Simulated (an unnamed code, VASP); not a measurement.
## Two plane-wave programs on P

INCAR

```
PREC = Accurate
ENCUT = 520
EDIFF = 1E-6
ISMEAR = 0
SIGMA = 0.15
LREAL = F
LASPH = T
NELM = 100
ALGO = Normal
ISIF = 2
LWAVE = F
LCHARG = T
GGA = PE
LELF = T
LVHAR = T
NBANDS = 12
```

The input KPOINTS:

```
regular mesh
0
Gamma
  24 24 12
```

File POSCAR:

```
P
1.0
    2.5692444405      0.0000000000      0.0051694020
    0.0000000000      2.4586464989      0.0000000000
   -0.0107146947      0.0000000000      4.8446881202
P
2
Direct
    0.9999995512      0.0000000000      0.2500188639
    0.0000004488      0.0000000000      0.7499811361
```

Input for the unnamed code:

```yaml
crystal:
  lattice:
    - [2.5692444405, 0.0, 0.005169402]
    - [0.0, 2.4586464989, 0.0]
    - [-0.0107146947, 0.0, 4.8446881202]
  atoms:
    - { symbol: P, position: [0.9999995512, 0.0, 0.2500188639] }
    - { symbol: P, position: [4.488e-07, 0.0, 0.7499811361] }
basis:
  ecutwfc: 420
kpoints:
  mp_grid: { grid: [24, 24, 12] }
hamiltonian:
  xc: pbe
scf:
  occupations: { method: gaussian, width: 0.15 }
output:
  forces: true
  stress: true
  eigenvalues: true
```

Change from the starting cell: strain +0.0450 x Voigt [1, 0, 0, 0, 0, 0], atoms carried along.

Alike in both runs: task single point; functional PBE; k mesh 24 × 24 × 12; occupations gaussian, width 0.15 eV; no spin polarisation.

```csv
,VASP,unnamed code
version,VASP 6.6.1,unnamed code
potentials or method,"VASP PAW PBE potentials, release 64 (P)","scalar-relativistic, plane waves, PAW"
plane-wave cutoff (eV),520,420
valence electrons in the cell,10,10
```

The unnamed code gave:

- gap on the k mesh at the Fermi level (eV): none
- pressure (GPa): -3.6
- traceless stress, the component that is largest in VASP (GPa): -6.12

Task: Estimate VASP's values.

Result: gap on the k mesh at the Fermi level (eV): none; pressure (GPa): -3.9; traceless stress, the component that is largest in VASP (GPa): -6.06.

A gap of «none» marks a metal or a gap that the smearing closes.

Run times:

- unnamed code: 16 s of wall time on 1 thread of an Intel Xeon 6975P-C (Granite Rapids), started by `dft run input.yaml --threads 1 --pin off --max-ram 2560MiB --backend cpu --events-out ev --progress --plain --runs-dir out`.

Each run was timed once on a host shared with other jobs, which can slow it. A time includes anything else that the run computed. The unnamed code was a development build.
